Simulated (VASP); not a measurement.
Cd, 3 atoms in the cell. Symmetry: P6/mmm, No. 191, hexagonal system. The conventional cell has a = 5.050 Å, b = 5.050 Å, c = 3.038 Å, α = 90.00°, β = 90.00°, γ = 120.00°. Within 4.0 Å of Cd (site symmetry 6/mmm) lie 14 Cd at 3.04 to 3.29 Å. Within 3.8 Å of Cd (site symmetry -6m2) lie 11 Cd at 2.92 to 3.29 Å. This isn't the form of Cd at room conditions, which is hcp.

```yaml
Program: VASP 6.6.1
Task: single point
Functional: r2SCAN
Potentials_or_basis: VASP PAW PBE potentials, release 64 (Cd)
Cutoff: 520 eV
k_mesh: 7 × 7 × 10
Occupations: fermi-dirac, width 0.1 eV
Spin: no spin polarisation
Dipole_correction: no
Further_INCAR_settings: ALGO = Normal; EDIFF = 1e-06; NBANDS = 25
```

Potentials or basis: VASP PAW PBE potentials, release 64 (Cd).

Run with:

```sh
$ cat potpaw_PBE.64/Cd/POTCAR > POTCAR
$ cp INCAR.step1 INCAR
$ mpirun -np 1 vasp_std > vasp.out
$ cp INCAR.step2 INCAR
$ mpirun -np 1 vasp_std > vasp.out
```

Hardware: 1 thread of Intel(R) Xeon(R) Platinum 8488C (Sapphire Rapids), with other jobs on the host.

Task: How long does it take, and how much memory?

Result: Wall time 3.7 min on 1 thread of Intel(R) Xeon(R) Platinum 8488C (Sapphire Rapids), with other jobs on the host, peak memory 0.23 GiB. Counts: k points 48.
